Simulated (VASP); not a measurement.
# Ca (Fm-3m) in VASP: a series of runs, part 2 of 2

VASP 6.6.1. Earlier steps stand in the parts before.

### Step 4. Electric field gradients, PBE (volume scaled by 1.03)

INCAR

```
PREC = Accurate
ENCUT = 520
EDIFF = 1E-8
ISMEAR = -1
SIGMA = 0.03
LREAL = F
LASPH = T
NELM = 60
ALGO = Normal
ISIF = 2
LWAVE = F
LCHARG = F
GGA = PE
LEFG = T
NBANDS = 11
```

KPOINTS

```
Automatic mesh
0
Gamma
  11 11 11
```

POSCAR

```
Ca
1.0
    0.0000000000      2.7894854390      2.7894854390
    2.7894854390      0.0000000000      2.7894854390
    2.7894854390      2.7894854390      0.0000000000
Ca
1
Direct
    0.0000000000      0.0000000000      0.0000000000
```

Potentials or basis: VASP PAW PBE potentials, release 64 (Ca_sv).

Command:

```sh
> cat potpaw_PBE.64/Ca_sv/POTCAR > POTCAR
> mpirun -np 1 vasp_std > vasp.out
```

OUTCAR:

```text
PREC = Accurate
   ENCUT = 520
   EDIFF = 1E-8
   ISMEAR = -1
   LREAL = F
   LASPH = T
   NELM = 60
   ISIF = 2
   GGA = PE

 ion  position               nearest neighbor table
   1  0.000  0.000  0.000-

  LATTYP: Found a face centered cubic cell.
 ALAT       =     5.5789708780

  Lattice vectors:

 A1 = (   0.0000000000,   2.7894854390,   2.7894854390)
 A2 = (   2.7894854390,   0.0000000000,   2.7894854390)
 A3 = (   2.7894854390,   2.7894854390,   0.0000000000)

Analysis of symmetry for initial positions (statically):
=====================================================================
 Subroutine PRICEL returns:
 Original cell was already a primitive cell.

 Routine SETGRP: Setting up the symmetry group for a
 face centered cubic supercell.

 Subroutine GETGRP returns: Found 48 space group operations
 (whereof 48 operations were pure point group operations)
 out of a pool of 48 trial point group operations.

The static configuration has the point symmetry O_h .

Analysis of symmetry for dynamics (positions and initial velocities):
=====================================================================
 Subroutine PRICEL returns:
 Original cell was already a primitive cell.

 Routine SETGRP: Setting up the symmetry group for a
 face centered cubic supercell.

 Subroutine GETGRP returns: Found 48 space group operations
 (whereof 48 operations were pure point group operations)
 out of a pool of 48 trial point group operations.

The dynamic configuration has the point symmetry O_h .

 Subroutine INISYM returns: Found 48 space group operations
 (whereof 48 operations are pure point group operations),
 and found     1 'primitive' translations
[... 160 lines left out ...]
      9       5.1822      0.00000
     10       5.1822      0.00000
     11      10.8455      0.00000
[... 309 lines left out ...]
 k-point    24 :      -0.1818    0.1818    0.0000
  band No.  band energies     occupation
      1     -40.2260      2.00000
      2     -21.2225      2.00000
      3     -21.1832      2.00000
      4     -21.1630      2.00000
      5      -0.7391      2.00000
      6       3.1638      0.00000
      7       3.9014      0.00000
      8       4.6326      0.00000
      9       4.6978      0.00000
     10       5.6496      0.00000
     11       9.1203      0.00000

 [... further k-points ...]

------------------------ aborting loop because EDIFF is reached ----------------------------------------

  FORCE on cell =-STRESS in cart. coord.  units (eV):
  Direction    XX          YY          ZZ          XY          YZ          ZX
  --------------------------------------------------------------------------------------
  -------------------------------------------------------------------------------------
  Total       -0.1294728     -0.1294728     -0.1294728      0.0000000      0.0000000      0.0000000
  in kB       -4.7784489     -4.7784489     -4.7784489      0.0000000      0.0000000      0.0000000
  external PRESSURE =      -4.7784489 kB  Pullay stress =       0.0000000 kB

 VOLUME and BASIS-vectors are now :
 -----------------------------------------------------------------------------
  energy-cutoff  :      520.00
  volume of cell :       43.41
      direct lattice vectors                 reciprocal lattice vectors
     0.000000000  2.789485439  2.789485439    -0.179244528  0.179244528  0.179244528
     2.789485439  0.000000000  2.789485439     0.179244528 -0.179244528  0.179244528
     2.789485439  2.789485439  0.000000000     0.179244528  0.179244528 -0.179244528

 POSITION                                       TOTAL-FORCE (eV/Angst)
 -----------------------------------------------------------------------------------
      0.00000      0.00000      0.00000         0.000000      0.000000      0.000000
 -----------------------------------------------------------------------------------
    total drift:                               -0.000000     -0.000000      0.000000

  FREE ENERGIE OF THE ION-ELECTRON SYSTEM (eV)
  ---------------------------------------------------
  free  energy   TOTEN  =        -1.9302622737 eV

  energy  without entropy=       -1.9257694066  energy(sigma->0) =       -1.92801584

 Electric field gradients (V/A^2)
---------------------------------------------------------------------
 ion       V_xx      V_yy      V_zz      V_xy      V_xz      V_yz
---------------------------------------------------------------------
   1      -0.000     0.000    -0.000     0.000     0.000     0.000
---------------------------------------------------------------------

 Electric field gradients after diagonalization (V/A^2)
 (convention: |V_zz| > |V_xx| > |V_yy|)
----------------------------------------------------------------------
 ion       V_xx      V_yy      V_zz     asymmetry (V_yy - V_xx)/ V_zz
----------------------------------------------------------------------
   1      -0.000    -0.000     0.001       0.000
----------------------------------------------------------------------

           NMR quadrupolar parameters

 Cq : quadrupolar parameter    Cq=e*Q*V_zz/h
 eta: asymmetry parameters     (V_yy - V_xx)/ V_zz
 Q  : nuclear electric quadrupole moment in mb (millibarn)
----------------------------------------------------------------------
 ion       Cq(MHz)       eta       Q (mb)
----------------------------------------------------------------------
   1       0.000       0.000       1.000
----------------------------------------------------------------------
```

OSZICAR:

```text
N       E                     dE             d eps       ncg     rms          rms(c)
DAV:   1     0.689706068577E+02    0.68971E+02   -0.50233E+03  1232   0.820E+02
DAV:   2    -0.349127125253E+00   -0.69320E+02   -0.68607E+02  1355   0.208E+02
DAV:   3    -0.187463883861E+01   -0.15255E+01   -0.15086E+01  1842   0.307E+01
DAV:   4    -0.193651951586E+01   -0.61881E-01   -0.61668E-01  1578   0.483E+00
DAV:   5    -0.193866940730E+01   -0.21499E-02   -0.21494E-02  1702   0.669E-01    0.222E+00
DAV:   6    -0.193224675951E+01    0.64226E-02   -0.11835E-02  1563   0.115E+00    0.135E+00
DAV:   7    -0.193066468041E+01    0.15821E-02   -0.16479E-02  1400   0.149E+00    0.997E-02
DAV:   8    -0.193024847785E+01    0.41620E-03   -0.19332E-03  1461   0.410E-01    0.262E-02
DAV:   9    -0.193026246698E+01   -0.13989E-04   -0.87972E-05  1586   0.838E-02    0.122E-02
DAV:  10    -0.193026289061E+01   -0.42362E-06   -0.87945E-06  1930   0.218E-02    0.755E-04
DAV:  11    -0.193026224757E+01    0.64304E-06   -0.23171E-07  2116   0.389E-03    0.270E-04
DAV:  12    -0.193026227126E+01   -0.23689E-07   -0.67835E-09   984   0.890E-04    0.833E-05
DAV:  13    -0.193026227372E+01   -0.24685E-08   -0.44617E-10   862   0.223E-04
   1 F= -.19302623E+01 E0= -.19280158E+01  d E =-.449287E-02
```

Run time: 22 s. Hardware: 1 thread of Intel Xeon Platinum 8259CL at 2.50GHz (Skylake/Cascade Lake), shared host; peak memory 0.18 GiB.

What came out:

```
Free energy            : -1.9303 eV
Pressure               : -0.5 GPa
Band gap on the k mesh : zero (band 5 reaches 2.01 eV, above the bottom of band 6 at 1.71 eV)
```

Caveat: without QUAD_EFG the Cq values of the log hold for a quadrupole moment of 1 mb, not for the nuclei.
